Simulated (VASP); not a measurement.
The system is Fe.

```
CELL_PARAMETERS angstrom
-1.38080 1.38080 1.38080
1.38080 -1.38080 1.38080
1.38080 1.38080 -1.38080
ATOMIC_POSITIONS crystal
Fe 0.00000 0.00000 0.00000
```

Base run:

- Program: VASP 6.6.1
- Functional: PBE
- Potentials or basis: VASP PAW PBE potentials, release 64 (Fe)
- Cutoff: 600 eV
- k mesh: 16 × 16 × 16
- Occupations: gaussian, width 0.6 eV
- Spin: no spin polarisation

Its results: band gap on the k mesh zero (bands 4 and 5 overlap by 2.03 eV); pressure 3.3 GPa.

Question: The run is repeated on the same cell with these changes: occupations from gaussian, width 0.6 eV to gaussian, width 1 eV. What comes out?

Answer: Band gap on the k mesh zero (bands 4 and 5 overlap by 2.04 eV); pressure 8.2 GPa.

Caveats: the cell stands under pressure; so wide a smearing shifts energies and pressures; the run has no spin polarisation.

Timing: two timed runs behind this (PBE single point) needed 12 s of wall time each, on one MPI rank of Intel Xeon Platinum 8375C (Ice Lake). Launch command: `mpirun -np 1 vasp_std > vasp.out`. The hosts were shared with other jobs.
